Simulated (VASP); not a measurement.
# CoPdO2 (R-3m) in VASP: single point with r2SCAN

Aim: the single point of CoPdO2 with r2SCAN.

All numbers are computed with VASP 6.6.1; they aren't measurements. Logs are shortened: lines on timing, memory, paths and dates and some standing lists are left out, and cuts for length are marked.

**1. The cell of the first run**

Symmetry: R-3m, No. 166, trigonal system. Conventional cell: a = 2.859 Å, b = 2.859 Å, c = 17.969 Å, α = 90.00°, β = 90.00°, γ = 120.00°. Within 2.7 Å of Pd (site symmetry -3m) lie 2 O at 2.02 Å. Within 2.5 Å of Co (site symmetry -3m) lie 6 O at 1.92 Å. O (site symmetry 3m) has 3 Co at 1.92 Å and 1 Pd at 2.02 Å and 3 O at 2.56 Å within 2.6 Å.

**2. Single point, r2SCAN, collinear spin**

POSCAR

```
CoPdO2
1.0
    1.4295647500      0.8253588300      5.9895999300
   -1.4295647500      0.8253588300      5.9895999300
    0.0000000000     -1.6507176600      5.9895999300
Pd Co O
1 1 2
Direct
    0.0000000000      0.0000000000      0.0000000000
    0.5000000000      0.5000000000      0.5000000000
    0.1121500000      0.1121500000      0.1121500000
    0.8878500000      0.8878500000      0.8878500000
```

INCAR.step1

```
SYSTEM = CoPdO2
ALGO = Normal
EDIFF = 1E-5
ENCUT = 660
GGA = PE
GGA_COMPAT = .False.
ISMEAR = -1
ISPIN = 2
LASPH = .True.
LCHARG = .False.
LMAXMIX = 4
LREAL = .False.
LWAVE = .True.
MAGMOM = 0.15 0.03 0 0
NBANDS = 28
NELM = 200
PREC = Accurate
SIGMA = 0.0564
```

INCAR.step2

```
SYSTEM = CoPdO2
ALGO = Normal
EDIFF = 1E-6
ENCUT = 660
GGA_COMPAT = .False.
ISIF = 2
ISMEAR = -1
ISPIN = 2
ISTART = 1
LASPH = .True.
LCHARG = .False.
LMAXMIX = 4
LMIXTAU = .True.
LORBIT = 11
LREAL = .False.
LWAVE = .False.
MAGMOM = 0.15 0.03 0 0
METAGGA = R2SCAN
NBANDS = 28
NELM = 200
PREC = Accurate
SIGMA = 0.0564
```

KPOINTS

```
k-points
0
Gamma
  7 7 7
  0 0 0
```

Potentials or basis: VASP PAW PBE potentials, release 64 (Pd, Co, O).

The run is started by

```console
> cat potpaw_PBE.64/Pd/POTCAR potpaw_PBE.64/Co/POTCAR potpaw_PBE.64/O/POTCAR > POTCAR
> cp INCAR.step1 INCAR
> mpirun -np 1 vasp_std > vasp.out
> cp INCAR.step2 INCAR
> mpirun -np 1 vasp_std > vasp.out
```

OUTCAR:

```text
SYSTEM = CoPdO2
   EDIFF = 1E-6
   ENCUT = 660
   ISIF = 2
   ISMEAR = -1
   ISPIN = 2
   ISTART = 1
   LASPH = .True.
   LORBIT = 11
   LREAL = .False.
   METAGGA = R2SCAN
   NELM = 200
   PREC = Accurate

 ion  position               nearest neighbor table
   1  0.000  0.000  0.000-   3 2.02   4 2.02
   2  0.500  0.500  0.500-   3 1.92   4 1.92   3 1.92   3 1.92   4 1.92   4 1.92
   3  0.112  0.112  0.112-   2 1.92   2 1.92   2 1.92   1 2.02
   4  0.888  0.888  0.888-   2 1.92   2 1.92   2 1.92   1 2.02

  LATTYP: Found a trigonal (rhomboedric) cell.
 ALAT       =     6.2129043043
 COS(alpha) =     0.8941116140

  Lattice vectors:

 A1 = (   1.4295647500,   0.8253588300,   5.9895999300)
 A2 = (  -1.4295647500,   0.8253588300,   5.9895999300)
 A3 = (   0.0000000000,  -1.6507176600,   5.9895999300)

Analysis of symmetry for initial positions (statically):
=====================================================================
 Subroutine PRICEL returns:
 Original cell was already a primitive cell.

 Routine SETGRP: Setting up the symmetry group for a
 trigonal (rhombohedral) supercell.

 Subroutine GETGRP returns: Found 12 space group operations
 (whereof 12 operations were pure point group operations)
 out of a pool of 12 trial point group operations.

The static configuration has the point symmetry D_3d.

Analysis of symmetry for dynamics (positions and initial velocities):
=====================================================================
 Subroutine PRICEL returns:
 Original cell was already a primitive cell.

 Routine SETGRP: Setting up the symmetry group for a
 trigonal (rhombohedral) supercell.

 Subroutine GETGRP returns: Found 12 space group operations
 (whereof 12 operations were pure point group operations)
 out of a pool of 12 trial point group operations.

The dynamic configuration has the point symmetry D_3d.

Analysis of structural, dynamic, and magnetic symmetry:
=====================================================================
 Subroutine PRICEL returns:
 Original cell was already a primitive cell.

 Routine SETGRP: Setting up the symmetry group for a
 trigonal (rhombohedral) supercell.

 Subroutine GETGRP returns: Found 12 space group operations
 (whereof 12 operations were pure point group operations)
 out of a pool of 12 trial point group operations.

The overall configuration has the point symmetry D_3d.

 Subroutine INISYM returns: Found 12 space group operations
 (whereof 12 operations are pure point group operations),
 and found     1 'primitive' translations

----------------------------------------------------------------------------------------

                                     Primitive cell

  volume of cell :      42.4029

  direct lattice vectors                    reciprocal lattice vectors
     1.429564750  0.825358830  5.989599930     0.349756805  0.201932372  0.055652020
    -1.429564750  0.825358830  5.989599930    -0.349756805  0.201932372  0.055652020
     0.000000000 -1.650717660  5.989599930     0.000000000 -0.403864745  0.055652020

  length of vectors
     6.212904304  6.212904304  6.212904000     0.407680823  0.407680823  0.407681100

  position of ions in fractional coordinates (direct lattice)
     0.000000000  0.000000000  0.000000000
     0.500000000  0.500000000  0.500000000
     0.112150000  0.112150000  0.112150000
     0.887850000  0.887850000  0.887850000

  ion indices of the primitive-cell ions
   primitive index   ion index
                 1           1
                 2           2
                 3           3
                 4           4

----------------------------------------------------------------------------------------

 KPOINTS: k-points

Automatic generation of k-mesh.
 Grid dimensions read from file:
 generate k-points for:    7    7    7

 Generating k-lattice:

  Cartesian coordinates                     Fractional coordinates (reciprocal lattice)
     0.049965258  0.028847482  0.007950289     0.142857143  0.000000000  0.000000000
    -0.049965258  0.028847482  0.007950289     0.000000000  0.142857143  0.000000000
     0.000000000 -0.057694964  0.007950289     0.000000000  0.000000000  0.142857143

  Length of vectors
     0.058240118  0.058240118  0.058240157

  Shift w.r.t. Gamma in fractional coordinates (k-lattice)
     0.000000000  0.000000000  0.000000000

 Subroutine IBZKPT returns following result:
 ===========================================

 Found     44 irreducible k-points:

 Following reciprocal coordinates:
            Coordinates               Weight
  0.000000  0.000000  0.000000      1.000000
  0.142857 -0.000000  0.000000      6.000000
  0.285714  0.000000  0.000000      6.000000
  0.428571  0.000000  0.000000      6.000000
  0.142857  0.142857  0.000000      6.000000
  0.285714  0.142857  0.000000     12.000000
[... 16 lines left out ...]
  0.285714  0.285714  0.142857      6.000000
  0.428571  0.285714  0.142857     12.000000
 [... further k-points ...]
   k-points           NKPTS =     44   k-points in BZ     NKDIM =     44   number of bands    NBANDS=     28
   number of dos      NEDOS =    301   number of ions     NIONS =      4
   total plane-waves  NPLWV = 157464
   dimension x,y,z NGX =    54 NGY =   54 NGZ =   54
   dimension x,y,z NGXF=   108 NGYF=  108 NGZF=  108
   ions per type =               1   1   2
   NGX,Y,Z   is equivalent  to a cutoff of  14.45, 14.45, 14.45 a.u.
   NGXF,Y,Z  is equivalent  to a cutoff of  28.90, 28.90, 28.90 a.u.
 SYSTEM =  CoPdO2
   PREC   = accura    normal or accurate (medium, high low for compatibility)
   ISTART =      1    job   : 0-new  1-cont  2-samecut
   ICHARG =      0    charge: 1-file 2-atom 10-const
   ISPIN  =      2    spin polarized calculation?
   LNONCOLLINEAR =      F non collinear calculations
   LSORBIT =      F    spin-orbit coupling
   LASPH  =      T    aspherical Exc in radial PAW
   ENCUT  =  660.0 eV  48.51 Ry    6.96 a.u.  13.01 13.01 13.01*2*pi/ulx,y,z
   NELM   =    200;   NELMIN=  2; NELMDL=  0     # of ELM steps
   EDIFF  = 0.1E-05   stopping-criterion for ELM
   LREAL  =      F    real-space projection
   EDIFFG = 0.1E-04   stopping-criterion for IOM
   NSW    =      0    number of steps for IOM
   IBRION =     -1    ionic relax: 0-MD 1-quasi-New 2-CG
   NFREE  =      0    steps in history (QN), initial steepest desc. (CG)
   ISIF   =      2    stress and relaxation
   ISYM   =      2    0-nonsym 1-usesym 2-fastsym
   POTIM  = 0.5000    time-step for ionic-motion
   TEBEG  =    0.0;   TEEND  =   0.0 temperature during run
   PSTRESS=    0.0 pullay stress
   NELECT =      31.0000    total number of electrons
   NUPDOWN=      -1.0000    fix difference up-down
   EMIN   =  10.00;   EMAX   =-10.00  energy-range for DOS
   EFERMI =   0.00;   METHOD = LEGACY
   ISMEAR =    -1;   SIGMA  =   0.06  broadening in eV -4-tet -1-fermi 0-gaus
   EFERMI_NEDOS =   21; number of points for ismear=-14 and -15
   IALGO  =     38    algorithm
   IMIX   =      4    mixing-type and parameters
     AMIX     =   0.40;   BMIX     =  1.00
     AMIX_MAG =   1.60;   BMIX_MAG =  1.00
  volume/ion in A,a.u.               =      10.60        71.54
  Fermi-wavevector in a.u.,A,eV,Ry     =   1.474790  2.786949 29.592744  2.175005
  Thomas-Fermi vector in A             =   2.589518
   LORBIT       =     11    0 simple, 1 ext, 2 COOP (PROOUT), +10 PAW based schemes
   METAGGA = R2SCAN    functional components
   LHFCALC =     F    Hartree Fock is set to
   AEXX    =    0.0000 exact exchange contribution
   IVDW    =     0    specifies the selected vdW correction
   LEPSILON=     F    determine dielectric tensor
   LRPA    =     F    only Hartree local field effects (RPA)
 spin polarized calculation
  energy-cutoff  :      660.00
  volume of cell :       42.40
 maximum number of plane-waves:      1649
 NGX is ok and might be reduce to    54

 number of electron      30.9999998 magnetization      -0.0010635

 Free energy of the ion-electron system (eV)
  ---------------------------------------------------
  ext. energy  EPLUGINS =         0.00000000
  ---------------------------------------------------
  free energy    TOTEN  =       -52.37314477 eV

  energy without entropy =      -52.35084560  energy(sigma->0) =      -52.36199518

 E-fermi :   7.4033     XC(G=0): -13.0926

 val. band max:        7.3962701060   @ k =   0.4286   0.2857   0.0000
 cond. band min:       7.4046601121   @ k =  -0.2857   0.1429  -0.0000
 fundamental gap:      0.0083900062
 Fermi energy:         7.4033082038

 spin component 1

 k-point     1 :       0.0000    0.0000    0.0000
  band No.  band energies     occupation
      1     -14.5454      1.00000
      2     -12.8022      1.00000
      3      -1.2854      1.00000
      4       1.2619      1.00000
      5       1.2619      1.00000
      6       2.2182      1.00000
[... 19 lines left out ...]
     26      26.9735      0.00000
     27      29.3160      0.00000
[... 667 lines left out ...]
      5       1.4482      1.00000
      6       1.8713      1.00000
[... 19 lines left out ...]
     26      25.2276      0.00000
     27      27.0157      0.00000

 [... further k-points ...]

 spin component 2

 k-point     1 :       0.0000    0.0000    0.0000
  band No.  band energies     occupation
      1     -14.5455      1.00000
      2     -12.8023      1.00000
      3      -1.2856      1.00000
      4       1.2618      1.00000
      5       1.2618      1.00000
      6       2.2172      1.00000
[... 19 lines left out ...]
     26      26.9733      0.00000
     27      29.3134      0.00000
[... 667 lines left out ...]
      5       1.4480      1.00000
      6       1.8712      1.00000
[... 19 lines left out ...]
     26      25.2275      0.00000
     27      27.0156      0.00000

 [... further k-points ...]

 [bands above 27 left out]

------------------------ aborting loop because EDIFF is reached ----------------------------------------

  FORCE on cell =-STRESS in cart. coord.  units (eV):
  Direction    XX          YY          ZZ          XY          YZ          ZX
  --------------------------------------------------------------------------------------
  -------------------------------------------------------------------------------------
  Total       -1.7413518     -1.7413486     -2.1421428      0.0000000      0.0000000      0.0000000
  in kB      -65.7962903    -65.7961686    -80.9400190      0.0000000      0.0000000      0.0000000
  external PRESSURE =     -70.8441593 kB  Pullay stress =       0.0000000 kB

 VOLUME and BASIS-vectors are now :
 -----------------------------------------------------------------------------
  energy-cutoff  :      660.00
  volume of cell :       42.40
      direct lattice vectors                 reciprocal lattice vectors
     1.429564750  0.825358830  5.989599930     0.349756805  0.201932372  0.055652020
    -1.429564750  0.825358830  5.989599930    -0.349756805  0.201932372  0.055652020
     0.000000000 -1.650717660  5.989599930     0.000000000 -0.403864745  0.055652020

 POSITION                                       TOTAL-FORCE (eV/Angst)
 -----------------------------------------------------------------------------------
      0.00000      0.00000      0.00000         0.000000     -0.000000      0.000000
      0.00000      0.00000      8.98440        -0.000000     -0.000000      0.000000
      0.00000      0.00000      2.01520        -0.000000     -0.000000      0.286495
      0.00000      0.00000     15.95360        -0.000000      0.000000     -0.286495
 -----------------------------------------------------------------------------------
    total drift:                                0.000000      0.000000      0.000000

  FREE ENERGIE OF THE ION-ELECTRON SYSTEM (eV)
  ---------------------------------------------------
  free  energy   TOTEN  =       -52.3731447729 eV

  energy  without entropy=      -52.3508455953  energy(sigma->0) =      -52.36199518

 total charge

# of ion       s       p       d       tot
------------------------------------------
    1        0.485   0.432   8.444   9.360
    2        0.426   0.649   7.255   8.329
    3        1.560   3.466   0.000   5.026
    4        1.560   3.466   0.000   5.026
--------------------------------------------------
tot          4.031   8.012  15.699  27.742

 magnetization (x)

# of ion       s       p       d       tot
------------------------------------------
    1       -0.000  -0.000  -0.001  -0.001
    2       -0.000  -0.000  -0.000  -0.000
    3       -0.000  -0.000   0.000  -0.000
    4       -0.000  -0.000   0.000  -0.000
--------------------------------------------------
tot         -0.000  -0.000  -0.001  -0.001
```

Wall time 63 min (1 thread of Oxide Virtual Turin-like, shared host); peak memory 0.63 GiB.

What came out:

```
Free energy                                           : -52.3731 eV
Pressure                                              : -7.1 GPa
Largest force                                         : 0.286 eV/Å
Net moment                                            : 0.00 μB per cell
Valence electrons inside the program's atomic spheres : Pd 9.36; Co 8.33; O 5.03
```

Forces on the atoms (eV/Å):
```
Pd   0.000  0.000  0.000
Co   0.000  0.000  0.000
O    0.000  0.000  0.286
O    0.000  0.000 -0.286
```

Levels at points of the mesh, in eV from the Fermi level:
Spin up:
```
           k point  band 13  band 14  band 15  band 16  band 17  band 18  band 19  band 20
(0.00, 0.00, 0.00)    -2.18    -1.74    -1.74    -1.56     2.11     2.11     3.00     6.80
```
Spin down:
| k point | band 14 | band 15 | band 16 | band 17 | band 18 | band 19 |
| --- | --- | --- | --- | --- | --- | --- |
| (0.00, 0.00, 0.00) | -1.74 | -1.74 | -1.56 | 2.11 | 2.11 | 3.00 |

Caveat: the k points lie up to 0.37 Å⁻¹ apart; the PAW data sets were made with another functional, which shifts forces and pressure a little; semilocal functionals often make such compounds metallic where correlation or magnetic order opens a gap, which also shifts bond lengths. With open d or f shells a metallic result of r2SCAN can be an artefact of self-interaction; +U or a hybrid may open a gap.
